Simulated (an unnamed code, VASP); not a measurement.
Two plane-wave programs on BN

File INCAR:

```
SYSTEM = BN
ALGO = Normal
EDIFF = 1E-7
EDIFFG = -0.05
ENCUT = 600
GGA = CA
GGA_COMPAT = .False.
IBRION = 2
ISIF = 3
ISMEAR = 0
LASPH = .True.
LCHARG = .False.
LREAL = .False.
LWAVE = .False.
NELM = 120
NELMIN = 4
NSW = 100
PREC = Accurate
SIGMA = 0.1
```

KPOINTS

```
k-points
0
Gamma
  9 9 4
  0 0 0
```

Contents of POSCAR:

```
BN
1.0
    2.5400000000      0.0000000000      0.0000000000
   -1.2700000000      2.1997045300      0.0000000000
    0.0000000000      0.0000000000      6.5980000000
B N
2 2
Direct
    0.3333333300      0.6666666700      0.2500000000
    0.6666666700      0.3333333300      0.7500000000
    0.3333333300      0.6666666700      0.7500000000
    0.6666666700      0.3333333300      0.2500000000
```

Input for the unnamed code:

```yaml
crystal:
  lattice:
    - [2.54, 0.0, 0.0]
    - [-1.27, 2.19970453, 0.0]
    - [0.0, 0.0, 6.598]
  atoms:
    - { symbol: B, position: [0.33333333, 0.66666667, 0.25] }
    - { symbol: B, position: [0.66666667, 0.33333333, 0.75] }
    - { symbol: "N", position: [0.33333333, 0.66666667, 0.75] }
    - { symbol: "N", position: [0.66666667, 0.33333333, 0.25] }
basis:
  ecutwfc: 420
kpoints:
  mp_grid: { grid: [9, 9, 4] }
hamiltonian:
  xc: lda
  pseudopotentials: { kind: paw, paw: { folder: soft_1 } }
scf:
  occupations: { method: gaussian, width: 0.1 }
output:
  forces: true
  stress: true
  eigenvalues: true
relax:
  adjacent_minimum: "off"
  f_tol: 0.05
  max_steps: 80
  cell: { stress_tol: 0.5 }
```

Alike in both runs: task relaxation of cell and atoms; functional LDA; k mesh 9 × 9 × 4; occupations gaussian, width 0.1 eV; no spin polarisation.

|  | VASP | unnamed code |
| --- | --- | --- |
| version | VASP 6.6.1 | unnamed code |
| potentials or method | VASP PAW LDA potentials, release 64 (B, N), cutoff 600 eV | scalar-relativistic, plane waves, PAW |
| valence electrons in the cell | 16 | 16 |

|  | VASP | unnamed code | unnamed code less VASP |
| --- | --- | --- | --- |
| gap on the k mesh at the Fermi level, each at its own relaxed structure (eV) | 4.22 | 4.23 | +0.006 |
| relaxed volume (Å³/atom) | 8.86 | 8.76 | -0.104 |
| relaxed cell length with the largest relative difference (Å) | 6.594 | 6.532 | -0.0611 |

LDA's correlation is that of Perdew and Zunger in VASP and of Perdew and Wang (1992) in the unnamed code.

Cost of the runs:

|  | unnamed code | VASP |
| --- | --- | --- |
| wall time | 3.4 s | not given |
| run on | 2 threads | 1 core |
| processor | Intel Xeon Platinum 8375C (Ice Lake) | Intel Xeon Platinum 8488C (Sapphire Rapids) |
| launch command | `dft run input.yaml --threads 2 --pin off --max-ram 6144MiB --backend cpu --events-out ev --progress --plain --runs-dir out` | `mpirun -np 1 vasp_std > vasp.out` |

Each time is that of a single run on a shared host, so it is rough. The unnamed code's time covers its whole relaxation, of 5 steps. The unnamed code was a development build.
